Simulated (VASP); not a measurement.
Wanted: the native input for a VASP 6.6.1 run.

| Quantity | Value |
| --- | --- |
| Task | single point |
| Functional | PBE |
| Potentials or basis | VASP PAW PBE potentials, release 64 (Mo_sv, S, Te) |
| Cutoff | 400 eV |
| k mesh | 6 × 6 × 1 |
| Occupations | gaussian, width 0.01 eV |
| Spin | no spin polarisation |
| Dipole correction | yes |
| Further INCAR settings | ALGO = Normal; EDIFF = 1e-06; NBANDS = 20; NELMDL = -8 |

The structure of TeMoS lies in POSCAR:

```
TeMoS
1.0
    3.3412161630      0.0000000000      0.0000000000
   -1.6706080815      2.8935780767      0.0000000000
    0.0000000000      0.0000000000     30.5502953008
Mo S Te
1 1 1
Direct
    0.0000000000      0.0000000000      0.3005047140
    0.3333333333      0.6666666667      0.3476552986
    0.6666666667      0.3333333333      0.2356284987
```

The input as run:

INCAR

```
PREC = Accurate
ENCUT = 400
EDIFF = 1E-6
ISMEAR = 0
SIGMA = 0.01
LREAL = F
LASPH = T
NELM = 120
ALGO = Normal
ISIF = 2
LWAVE = F
LCHARG = F
LDIPOL = T
IDIPOL = 3
DIPOL = 0.5 0.5 0.295
GGA = PE
NBANDS = 20
GGA_COMPAT = F
NELMDL = -8
```

KPOINTS

```
Automatic mesh
0
Gamma
  6 6 1
```

Potentials or basis: VASP PAW PBE potentials, release 64 (Mo_sv, S, Te).

Run with:

```sh
$ cat potpaw_PBE.64/Mo_sv/POTCAR potpaw_PBE.64/S/POTCAR potpaw_PBE.64/Te/POTCAR > POTCAR
$ mpirun -np 1 vasp_std > vasp.out
```

Results of the run:

```yaml
Largest_force: 0.307 eV/Å
Band_gap_on_the_k_mesh: 0.37 eV (least direct gap 0.52 eV)
```

Caveat: spin-orbit coupling is left out, which moves the levels of the heavy elements.

Run time: 82 s on 1 thread of Intel Xeon 8481C, on a shared host, peak memory 0.33 GiB.
